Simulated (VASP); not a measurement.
# Na (P6_3/mmc) in VASP: notebook, part 2 of 2

VASP 6.6.1. The steps go on from the part before.

### 3 Single point, RPBE

This run uses another cell than the first one, of 39.55 Å³/atom.

File INCAR:

```
PREC     = Accurate       # precision mode
ENCUT    = 520            # plane-wave cutoff, eV
EDIFF    = 1E-6           # SCF threshold, eV
ISMEAR   = -1             # smearing method
SIGMA    = 0.1            # smearing width, eV
LREAL    = False          # projectors in reciprocal space
LASPH    = True           # aspherical terms in the spheres
NELM     = 100            # most SCF steps
ALGO     = Normal         # electronic algorithm
ISIF     = 2              # what is computed and relaxed
LWAVE    = False          # write WAVECAR
LCHARG   = False          # write CHGCAR
GGA      = RP             # functional
NBANDS   = 14             # bands
```

File KPOINTS:

```
regular mesh
0
Gamma
  16 16 9
```

File POSCAR:

```
Na
1.0
    3.8241009295      0.0000000000      0.0000000000
   -1.9120504647      3.3117685516      0.0000000000
    0.0000000000      0.0000000000      6.2450856744
Na
2
Direct
    0.3333333333      0.6666666667      0.2500000000
    0.6666666667      0.3333333333      0.7500000000
```

Potentials or basis: VASP PAW PBE potentials, release 64 (Na_pv).

The run is started by

```
$ cat potpaw_PBE.64/Na_pv/POTCAR > POTCAR
$ mpirun -np 1 vasp_std > vasp.out
```

OUTCAR:

```text
PREC = Accurate
   ENCUT = 520
   EDIFF = 1E-6
   ISMEAR = -1
   LREAL = False
   LASPH = True
   NELM = 100
   ISIF = 2
   GGA = RP

 ion  position               nearest neighbor table
   1  0.333  0.667  0.250-
   2  0.667  0.333  0.750-

  LATTYP: Found a hexagonal cell.
 ALAT       =     3.8241009295
 C/A-ratio  =     1.6330859958

  Lattice vectors:

 A1 = (   3.8241009295,   0.0000000000,   0.0000000000)
 A2 = (  -1.9120504647,   3.3117685516,   0.0000000000)
 A3 = (   0.0000000000,   0.0000000000,   6.2450856744)

Analysis of symmetry for initial positions (statically):
=====================================================================
 Subroutine PRICEL returns:
 Original cell was already a primitive cell.

 Routine SETGRP: Setting up the symmetry group for a
 hexagonal supercell.

 Subroutine GETGRP returns: Found 24 space group operations
 (whereof 12 operations were pure point group operations)
 out of a pool of 24 trial point group operations.

The static configuration has the point symmetry D_3d.
 The point group associated with its full space group is D_6h.

Analysis of symmetry for dynamics (positions and initial velocities):
=====================================================================
 Subroutine PRICEL returns:
 Original cell was already a primitive cell.

 Routine SETGRP: Setting up the symmetry group for a
 hexagonal supercell.

 Subroutine GETGRP returns: Found 24 space group operations
 (whereof 12 operations were pure point group operations)
 out of a pool of 24 trial point group operations.

The dynamic configuration has the point symmetry D_3d.
 The point group associated with its full space group is D_6h.

 Subroutine INISYM returns: Found 24 space group operations
 (whereof 12 operations are pure point group operations),
 and found     1 'primitive' translations

[... 121 lines left out ...]
   AEXX    =    0.0000 exact exchange contribution
   IVDW    =     0    specifies the selected vdW correction
   LEPSILON=     F    determine dielectric tensor
   LRPA    =     F    only Hartree local field effects (RPA)
 non-spin polarized calculation
  energy-cutoff  :      520.00
  volume of cell :       79.09
 maximum number of plane-waves:      2156
   NGX = 15   NGY = 15   NGZ = 23

 number of electron      14.0000017 magnetization

 Free energy of the ion-electron system (eV)
  ---------------------------------------------------
  ext. energy  EPLUGINS =         0.00000000
  ---------------------------------------------------
  free energy    TOTEN  =        -2.40834028 eV

  energy without entropy =       -2.37603437  energy(sigma->0) =       -2.39218733

 E-fermi :   0.2659     XC(G=0):  -6.2257

 val. band max:        0.2426753479   @ k =   0.3750   0.0000   0.4444
 cond. band min:       0.2840831749   @ k =   0.1875   0.1875   0.3333
 fundamental gap:      0.0414078270
 Fermi energy:         0.2658711769

 k-point     1 :       0.0000    0.0000    0.0000
  band No.  band energies     occupation
      1     -24.7109      2.00000
      2     -24.6877      2.00000
      3     -24.6877      2.00000
      4     -24.6839      2.00000
      5     -24.6839      2.00000
      6     -24.6836      2.00000
      7      -2.8818      2.00000
      8       0.7856      0.01100
      9       1.1849      0.00020
     10       9.8854      0.00000
     11       9.8854      0.00000
     12      10.2197      0.00000
     13      10.2197      0.00000
     14      10.3521      0.00000
[... 377 lines left out ...]
      1     -24.7030      2.00000
      2     -24.7014      2.00000
      3     -24.7011      2.00000
      4     -24.6942      2.00000
      5     -24.6902      2.00000
      6     -24.6886      2.00000
      7      -0.8742      1.99998
      8       2.6281      0.00000
      9       2.8006      0.00000
     10       3.5041      0.00000
     11       4.4155      0.00000
     12       6.6497      0.00000
     13       7.4728      0.00000
     14       7.4798      0.00000

 [... further k-points ...]

------------------------ aborting loop because EDIFF is reached ----------------------------------------

  FORCE on cell =-STRESS in cart. coord.  units (eV):
  Direction    XX          YY          ZZ          XY          YZ          ZX
  --------------------------------------------------------------------------------------
  -------------------------------------------------------------------------------------
  Total       -0.0035894     -0.0035894     -0.0064168     -0.0000000      0.0000000     -0.0000000
  in kB       -0.0727111     -0.0727111     -0.1299873     -0.0000000      0.0000000     -0.0000000
  external PRESSURE =      -0.0918032 kB  Pullay stress =       0.0000000 kB

 VOLUME and BASIS-vectors are now :
 -----------------------------------------------------------------------------
  energy-cutoff  :      520.00
  volume of cell :       79.09
      direct lattice vectors                 reciprocal lattice vectors
     3.824100930  0.000000000  0.000000000     0.261499374  0.150976734  0.000000000
    -1.912050465  3.311768552  0.000000000     0.000000000  0.301953468  0.000000000
     0.000000000  0.000000000  6.245085674     0.000000000  0.000000000  0.160125906

 POSITION                                       TOTAL-FORCE (eV/Angst)
 -----------------------------------------------------------------------------------
     -0.00000      2.20785      1.56127        -0.000000     -0.000000      0.000000
      1.91205      1.10392      4.68381         0.000000      0.000000      0.000000
 -----------------------------------------------------------------------------------
    total drift:                                0.000000     -0.000000      0.000000

  FREE ENERGIE OF THE ION-ELECTRON SYSTEM (eV)
  ---------------------------------------------------
  free  energy   TOTEN  =        -2.4083402817 eV

  energy  without entropy=       -2.3760343740  energy(sigma->0) =       -2.39218733
```

It took 81 s on 1 thread of Oxide Virtual Turin-like, shared host; peak memory 0.22 GiB.

What came out:

| Quantity | Value |
| --- | --- |
| Free energy | -2.4083 eV |
| Pressure | 0.0 GPa |
| Band gap on the k mesh | zero (bands 7 and 8 overlap by 3.46 eV) |

Caveat: the PAW data sets were made with another functional, which shifts forces and pressure a little.

The gap in the log of VASP goes by the Fermi energy; the results here count the filled bands.